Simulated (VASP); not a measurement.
# InGa2N3 in VASP: further runs

Runs on InGa2N3. Level: PBEsol. Tasks: single point, relaxation of cell and atoms.

All numbers are computed with VASP 6.6.1; they aren't measurements. Logs are shortened: lines on timing, memory, paths and dates and some standing lists are left out, and cuts for length are marked.

**1. The cell of the first run**

The structure is orthorhombic, space group Cmc2_1 (No. 36). The conventional cell has a = 9.707 Å, b = 5.598 Å, c = 5.224 Å, α = 90.00°, β = 90.00°, γ = 90.00°. Within 2.8 Å of In (site symmetry m) lie 4 N at 2.11 to 2.13 Å. Ga (site symmetry 1) has 4 N at 1.91 to 1.92 Å within 2.5 Å. N (site symmetry 1) has 3 Ga at 1.91 to 1.92 Å and 1 In at 2.11 Å within 2.5 Å. N (site symmetry m) has 2 Ga at 1.91 Å and 2 In at 2.11 to 2.13 Å within 2.5 Å.

**2. Single point, PBEsol (11.83 Å³/atom)**

Input file INCAR:

```
PREC     = Accurate       # precision mode
ENCUT    = 520            # plane-wave cutoff, eV
EDIFF    = 1E-6           # SCF threshold, eV
ISMEAR   = 0              # smearing method
SIGMA    = 0.02           # smearing width, eV
LREAL    = F              # projectors in reciprocal space
LASPH    = T              # aspherical terms in the spheres
NELM     = 60             # most SCF steps
ALGO     = Normal         # electronic algorithm
ISIF     = 2              # what is computed and relaxed
LWAVE    = F              # write WAVECAR
LCHARG   = F              # write CHGCAR
GGA      = PS             # functional
NBANDS   = 66             # bands
```

Input file KPOINTS:

```
Automatic mesh
0
Gamma
  6 6 6
```

Input file POSCAR:

```
InGa2N3
1.0
    4.8537293564     -2.7990964029      0.0000000000
    4.8537293564      2.7990964029      0.0000000000
    0.0000000000      0.0000000000      5.2236842000
In Ga N
2 4 6
Direct
    0.3246065264      0.6753934736      0.9892878463
    0.6753934736      0.3246065264      0.4892878463
    0.0068194310      0.3342408511      0.9927056787
    0.6657591489      0.9931805690      0.9927056787
    0.9931805690      0.6657591489      0.4927056787
    0.3342408511      0.0068194310      0.4927056787
    0.0272715017      0.3333420261      0.3587442466
    0.6666579739      0.9727284983      0.3587442466
    0.9727284983      0.6666579739      0.8587442466
    0.3333420261      0.0272715017      0.8587442466
    0.3079827284      0.6920172716      0.3958133029
    0.6920172716      0.3079827284      0.8958133029
```

Potentials or basis: VASP PAW PBE potentials, release 64 (In_d, Ga_d, N).

Launch:

```bash
$ cat potpaw_PBE.64/In_d/POTCAR potpaw_PBE.64/Ga_d/POTCAR potpaw_PBE.64/N/POTCAR > POTCAR
$ mpirun -np 1 vasp_std > vasp.out
```

OUTCAR:

```text
PREC = Accurate
   ENCUT = 520
   EDIFF = 1E-6
   ISMEAR = 0
   LREAL = F
   LASPH = T
   NELM = 60
   ISIF = 2
   GGA = PS

 ion  position               nearest neighbor table
   1  0.325  0.675  0.989-   9 2.11  10 2.11  12 2.11  11 2.13   3 3.20   4 3.20   4 3.20   3 3.20
                             6 3.21   5 3.21   6 3.24   5 3.24   2 3.27   2 3.27   4 3.31   3 3.31
   2  0.675  0.325  0.489-   7 2.11   8 2.11  11 2.11  12 2.13   6 3.20   5 3.20   6 3.20   5 3.20
                             4 3.21   3 3.21   4 3.24   3 3.24   1 3.27   1 3.27   6 3.31   5 3.31
   3  0.007  0.334  0.993-   9 1.91  10 1.91  12 1.91   7 1.92   1 3.20   1 3.20   2 3.21   2 3.24
                             1 3.31
   4  0.666  0.993  0.993-  10 1.91   9 1.91  12 1.91   8 1.92   1 3.20   1 3.20   2 3.21   2 3.24
                             1 3.31
   5  0.993  0.666  0.493-   7 1.91   8 1.91  11 1.91   9 1.92   2 3.20   2 3.20   1 3.21   1 3.24
                             2 3.31
   6  0.334  0.007  0.493-   8 1.91   7 1.91  11 1.91  10 1.92   2 3.20   2 3.20   1 3.21   1 3.24
                             2 3.31
   7  0.027  0.333  0.359-   5 1.91   6 1.91   3 1.92   2 2.11
   8  0.667  0.973  0.359-   6 1.91   5 1.91   4 1.92   2 2.11
   9  0.973  0.667  0.859-   3 1.91   4 1.91   5 1.92   1 2.11
  10  0.333  0.027  0.859-   4 1.91   3 1.91   6 1.92   1 2.11
  11  0.308  0.692  0.396-   5 1.91   6 1.91   2 2.11   1 2.13
  12  0.692  0.308  0.896-   3 1.91   4 1.91   1 2.11   2 2.13

  LATTYP: Found a base centered orthorhombic cell.
 ALAT       =     5.5981928058
 B/A-ratio  =     1.7340343660
 C/A-ratio  =     0.9331018743

  Lattice vectors:

 A1 = (  -4.8537293564,  -2.7990964029,   0.0000000000)
 A2 = (   4.8537293564,  -2.7990964029,   0.0000000000)
 A3 = (   0.0000000000,   0.0000000000,   5.2236842000)

Analysis of symmetry for initial positions (statically):
=====================================================================
 Subroutine PRICEL returns:
 Original cell was already a primitive cell.

 Routine SETGRP: Setting up the symmetry group for a
 base centered orthorhombic supercell.

 Subroutine GETGRP returns: Found  4 space group operations
 (whereof  2 operations were pure point group operations)
 out of a pool of  8 trial point group operations.

The static configuration has the point symmetry C_1h.
 The point group associated with its full space group is C_2v.

Analysis of symmetry for dynamics (positions and initial velocities):
=====================================================================
 Subroutine PRICEL returns:
 Original cell was already a primitive cell.

 Routine SETGRP: Setting up the symmetry group for a
 base centered orthorhombic supercell.

 Subroutine GETGRP returns: Found  4 space group operations
 (whereof  2 operations were pure point group operations)
 out of a pool of  8 trial point group operations.

The dynamic configuration has the point symmetry C_1h.
 The point group associated with its full space group is C_2v.

 Subroutine INISYM returns: Found  4 space group operations
 (whereof  2 operations are pure point group operations),
 and found     1 'primitive' translations

----------------------------------------------------------------------------------------

                                     Primitive cell

  volume of cell :     141.9385

  direct lattice vectors                    reciprocal lattice vectors
     4.853729356 -2.799096403  0.000000000     0.103013572 -0.178629075  0.000000000
     4.853729356  2.799096403  0.000000000     0.103013572  0.178629075  0.000000000
     0.000000000  0.000000000  5.223684200     0.000000000  0.000000000  0.191435769

  length of vectors
     5.603001815  5.603001815  5.223684200     0.206204128  0.206204128  0.191435769

  position of ions in fractional coordinates (direct lattice)
     0.324606526  0.675393474  0.989287846
     0.675393474  0.324606526  0.489287846
     0.006819431  0.334240851  0.992705679
     0.665759149  0.993180569  0.992705679
     0.993180569  0.665759149  0.492705679
     0.334240851  0.006819431  0.492705679
     0.027271502  0.333342026  0.358744247
     0.666657974  0.972728498  0.358744247
[... 27 lines left out ...]

 Generating k-lattice:

  Cartesian coordinates                     Fractional coordinates (reciprocal lattice)
     0.017168929 -0.029771512  0.000000000     0.166666667  0.000000000  0.000000000
     0.017168929  0.029771512  0.000000000     0.000000000  0.166666667  0.000000000
     0.000000000  0.000000000  0.031905961     0.000000000  0.000000000  0.166666667

  Length of vectors
     0.034367355  0.034367355  0.031905961

  Shift w.r.t. Gamma in fractional coordinates (k-lattice)
     0.000000000  0.000000000  0.000000000

 Subroutine IBZKPT returns following result:
 ===========================================

 Found     52 irreducible k-points:

 Following reciprocal coordinates:
            Coordinates               Weight
  0.000000  0.000000  0.000000      1.000000
  0.166667 -0.000000  0.000000      4.000000
  0.333333 -0.000000  0.000000      4.000000
  0.500000 -0.000000  0.000000      2.000000
  0.166667  0.166667  0.000000      2.000000
  0.333333  0.166667  0.000000      4.000000
[... 16 lines left out ...]
  0.333333  0.333333  0.166667      4.000000
  0.500000  0.333333  0.166667      8.000000
 [... further k-points ...]
   k-points           NKPTS =     52   k-points in BZ     NKDIM =     52   number of bands    NBANDS=     66
   number of dos      NEDOS =    301   number of ions     NIONS =     12
   total plane-waves  NPLWV =  70560
   dimension x,y,z NGX =    42 NGY =   42 NGZ =   40
   dimension x,y,z NGXF=    84 NGYF=   84 NGZF=   80
   ions per type =               2   4   6
   NGX,Y,Z   is equivalent  to a cutoff of  12.46, 12.46, 12.73 a.u.
   NGXF,Y,Z  is equivalent  to a cutoff of  24.92, 24.92, 25.46 a.u.
 SYSTEM =  unknown system
   PREC   = accura    normal or accurate (medium, high low for compatibility)
   ISTART =      0    job   : 0-new  1-cont  2-samecut
   ICHARG =      2    charge: 1-file 2-atom 10-const
   ISPIN  =      1    spin polarized calculation?
   LNONCOLLINEAR =      F non collinear calculations
   LSORBIT =      F    spin-orbit coupling
   LASPH  =      T    aspherical Exc in radial PAW
   ENCUT  =  520.0 eV  38.22 Ry    6.18 a.u.  10.42 10.42  9.71*2*pi/ulx,y,z
   NELM   =     60;   NELMIN=  2; NELMDL= -5     # of ELM steps
   EDIFF  = 0.1E-05   stopping-criterion for ELM
   LREAL  =      F    real-space projection
   EDIFFG = 0.1E-04   stopping-criterion for IOM
   NSW    =      0    number of steps for IOM
   IBRION =     -1    ionic relax: 0-MD 1-quasi-New 2-CG
   NFREE  =      0    steps in history (QN), initial steepest desc. (CG)
   ISIF   =      2    stress and relaxation
   ISYM   =      2    0-nonsym 1-usesym 2-fastsym
   POTIM  = 0.5000    time-step for ionic-motion
   TEBEG  =    0.0;   TEEND  =   0.0 temperature during run
   PSTRESS=    0.0 pullay stress
   NELECT =     108.0000    total number of electrons
   NUPDOWN=      -1.0000    fix difference up-down
   EMIN   =  10.00;   EMAX   =-10.00  energy-range for DOS
   EFERMI =   0.00;   METHOD = LEGACY
   ISMEAR =     0;   SIGMA  =   0.02  broadening in eV -4-tet -1-fermi 0-gaus
   EFERMI_NEDOS =   21; number of points for ismear=-14 and -15
   IALGO  =     38    algorithm
   IMIX   =      4    mixing-type and parameters
     AMIX     =   0.40;   BMIX     =  1.00
     AMIX_MAG =   1.60;   BMIX_MAG =  1.00
  volume/ion in A,a.u.               =      11.83        79.82
  Fermi-wavevector in a.u.,A,eV,Ry     =   1.494569  2.824326 30.391831  2.233737
  Thomas-Fermi vector in A             =   2.606825
   LORBIT       =      0    0 simple, 1 ext, 2 COOP (PROOUT), +10 PAW based schemes
   GGA     = PS    functional components
   LHFCALC =     F    Hartree Fock is set to
   AEXX    =    0.0000 exact exchange contribution
   IVDW    =     0    specifies the selected vdW correction
   LEPSILON=     F    determine dielectric tensor
   LRPA    =     F    only Hartree local field effects (RPA)
 non-spin polarized calculation
 Gauss-broadening in eV      SIGMA  =   0.02
  energy-cutoff  :      520.00
  volume of cell :      141.94
 maximum number of plane-waves:      3856
 NGX is ok and might be reduce to    42

 number of electron     108.0000029 magnetization

 Free energy of the ion-electron system (eV)
  ---------------------------------------------------
  ext. energy  EPLUGINS =         0.00000000
  ---------------------------------------------------
  free energy    TOTEN  =       -75.24020849 eV

  energy without entropy =      -75.24020849  energy(sigma->0) =      -75.24020849

 E-fermi :   6.6752     XC(G=0): -11.9478

 val. band max:        6.5475931570   @ k =   0.0000   0.0000   0.0000
 cond. band min:       7.8542700539   @ k =   0.0000   0.0000   0.0000
 fundamental gap:      1.3066768968
 Fermi energy:         6.6752360330

 k-point     1 :       0.0000    0.0000    0.0000
  band No.  band energies     occupation
      1      -9.5294      2.00000
      2      -8.8048      2.00000
      3      -8.6294      2.00000
      4      -8.6205      2.00000
      5      -8.5932      2.00000
      6      -8.5666      2.00000
[... 1645 lines left out ...]
     65      14.6215      0.00000
     66      15.0219      0.00000

 [... further k-points ...]

------------------------ aborting loop because EDIFF is reached ----------------------------------------

  FORCE on cell =-STRESS in cart. coord.  units (eV):
  Direction    XX          YY          ZZ          XY          YZ          ZX
  --------------------------------------------------------------------------------------
  -------------------------------------------------------------------------------------
  Total       10.5296887     10.5351705     10.5455447      0.0000000      0.0000000      0.0000000
  in kB      118.8572816    118.9191585    119.0362614      0.0000000      0.0000000      0.0000000
  external PRESSURE =     118.9375672 kB  Pullay stress =       0.0000000 kB

 VOLUME and BASIS-vectors are now :
 -----------------------------------------------------------------------------
  energy-cutoff  :      520.00
  volume of cell :      141.94
      direct lattice vectors                 reciprocal lattice vectors
     4.853729356 -2.799096403  0.000000000     0.103013572 -0.178629075  0.000000000
     4.853729356  2.799096403  0.000000000     0.103013572  0.178629075  0.000000000
     0.000000000  0.000000000  5.223684200     0.000000000  0.000000000  0.191435769

 POSITION                                       TOTAL-FORCE (eV/Angst)
 -----------------------------------------------------------------------------------
      4.85373      0.98189      5.16773         0.000000     -0.000699     -0.001971
      4.85373     -0.98189      2.55589         0.000000      0.000699     -0.001971
      1.65541      0.91648      5.18558        -0.001212      0.000739      0.000618
      8.05204      0.91648      5.18558         0.001212      0.000739      0.000618
      8.05204     -0.91648      2.57374         0.001212     -0.000739      0.000618
      1.65541     -0.91648      2.57374        -0.001212     -0.000739      0.000618
      1.75032      0.85672      1.87397         0.025201     -0.013242     -0.010307
      7.95714      0.85672      1.87397        -0.025201     -0.013242     -0.010307
      7.95714     -0.85672      4.48581        -0.025201      0.013242     -0.010307
      1.75032     -0.85672      4.48581         0.025201      0.013242     -0.010307
      4.85373      1.07495      2.06760         0.000000      0.030807      0.021348
      4.85373     -1.07495      4.67945         0.000000     -0.030807      0.021348
 -----------------------------------------------------------------------------------
    total drift:                                0.000002     -0.000000     -0.000452

  FREE ENERGIE OF THE ION-ELECTRON SYSTEM (eV)
  ---------------------------------------------------
  free  energy   TOTEN  =       -75.2402084913 eV

  energy  without entropy=      -75.2402084913  energy(sigma->0) =      -75.24020849
```

It took 9.6 min on 1 thread of Intel Xeon Platinum 8488C (Sapphire Rapids), shared host; peak memory 0.5 GiB.

What came out:

* Free energy: -75.2402 eV
* Pressure: 11.9 GPa
* Largest force: 0.037 eV/Å
* Band gap on the k mesh: 1.31 eV

Forces in eV/Å, atoms in the order of the input:
```
In   0.000 -0.001 -0.002
In   0.000  0.001 -0.002
Ga  -0.001  0.001  0.001
Ga   0.001  0.001  0.001
Ga   0.001 -0.001  0.001
Ga  -0.001 -0.001  0.001
N    0.025 -0.013 -0.010
N   -0.025 -0.013 -0.010
N   -0.025  0.013 -0.010
N    0.025  0.013 -0.010
N    0.000  0.031  0.021
N    0.000 -0.031  0.021
```

Caveat: the cell stands under pressure; the PAW data sets were made with another functional, which shifts forces and pressure a little; spin-orbit coupling is left out, which moves the levels of the heavy elements.

**3. Single point, PBEsol (biaxial strain in the a-b plane: +4.0 %)**

Input file INCAR:

```
SYSTEM = InGa2N3
  PREC = Accurate
  ENCUT = 520
  EDIFF = 1E-6
  ISMEAR = 0
  SIGMA = 0.02
  LREAL = .FALSE.
  LASPH = .TRUE.
  NELM = 60
  ALGO = Normal
  ISIF = 2
  LWAVE = .FALSE.
  LCHARG = .FALSE.
  GGA = PS
  NBANDS = 66
```

Input file KPOINTS:

```
regular mesh
0
G
  6 6 6
  0 0 0
```

Input file POSCAR:

```
InGa2N3
1.0
    5.1511335164     -2.9711429544      0.0000000000
    5.1511335164      2.9711429544      0.0000000000
    0.0000000000      0.0000000000      5.2075399891
In Ga N
2 4 6
Direct
    0.3254736631      0.6745263369      0.9847777819
    0.6745263369      0.3254736631      0.4847777819
    0.0071318193      0.3337335728      0.9906241602
    0.6662664272      0.9928681807      0.9906241602
    0.9928681807      0.6662664272      0.4906241602
    0.3337335728      0.0071318193      0.4906241602
    0.0264406310      0.3337725863      0.3621459221
    0.6662274137      0.9735593690      0.3621459221
    0.9735593690      0.6662274137      0.8621459221
    0.3337725863      0.0264406310      0.8621459221
    0.3076099916      0.6923900084      0.3976830536
    0.6923900084      0.3076099916      0.8976830536
```

Potentials or basis: VASP PAW PBE potentials, release 64 (In_d, Ga_d, N).

Launch:

```bash
$ cat potpaw_PBE.64/In_d/POTCAR potpaw_PBE.64/Ga_d/POTCAR potpaw_PBE.64/N/POTCAR > POTCAR
$ mpirun -np 1 vasp_std > vasp.out
```

It took 22 min on 1 thread of Intel Xeon 8259CL, shared host; peak memory 0.58 GiB.

It converged, with:

| Quantity | Value |
| --- | --- |
| Free energy | -75.0486 eV |
| Pressure | -7.9 GPa |
| Largest force | 0.316 eV/Å |
| Band gap on the k mesh | 0.68 eV |

Forces in eV/Å, atoms in the order of the input:
```
In   0.000  0.018 -0.316
In   0.000 -0.018 -0.316
Ga   0.020 -0.011 -0.254
Ga  -0.020 -0.011 -0.254
Ga  -0.020  0.011 -0.254
Ga   0.020  0.011 -0.254
N    0.015 -0.008  0.272
N   -0.015 -0.008  0.272
N   -0.015  0.008  0.272
N    0.015  0.008  0.272
N    0.000  0.023  0.280
N    0.000 -0.023  0.280
```

Stress tensor (GPa, compression positive):
```
-12.91   0.00   0.00
  0.00 -12.87   0.00
  0.00   0.00   1.99
```

Levels at points of the mesh, in eV from the valence-band top:
```
           k point  band 50  band 51  band 52  band 53  band 54  band 55  band 56  band 57  band 58  band 59
(0.00, 0.00, 0.00)    -1.21    -1.17    -0.13    -0.13     0.00     0.68     2.69     5.27     5.31     5.77
(0.50, 0.00, 0.00)    -1.03    -0.93    -0.85    -0.84    -0.78     3.39     3.61     4.38     4.83     5.21
(0.50, 0.50, 0.00)    -1.09    -0.98    -0.90    -0.74    -0.70     3.22     4.01     4.07     4.55     5.46
(0.00, 0.00, 0.50)    -0.82    -0.68    -0.68    -0.64    -0.64     2.98     2.98     5.83     5.83     5.99
(0.50, 0.00, 0.50)    -1.67    -1.47    -1.47    -0.96    -0.96     3.73     3.73     4.61     4.61     4.89
(0.50, 0.50, 0.50)    -1.53    -1.49    -1.49    -1.02    -1.02     3.90     3.90     4.47     4.47     4.88
```

Caveat: the cell differs from its parent crystal (biaxial strain in the a-b plane: +4.0 %); the stress differs along the axes, from -13 to 2 GPa; semilocal functionals underestimate gaps, and a narrow one can read as zero; the PAW data sets were made with another functional, which shifts forces and pressure a little; spin-orbit coupling is left out, which moves the levels of the heavy elements.

[end of part 1 of 2]
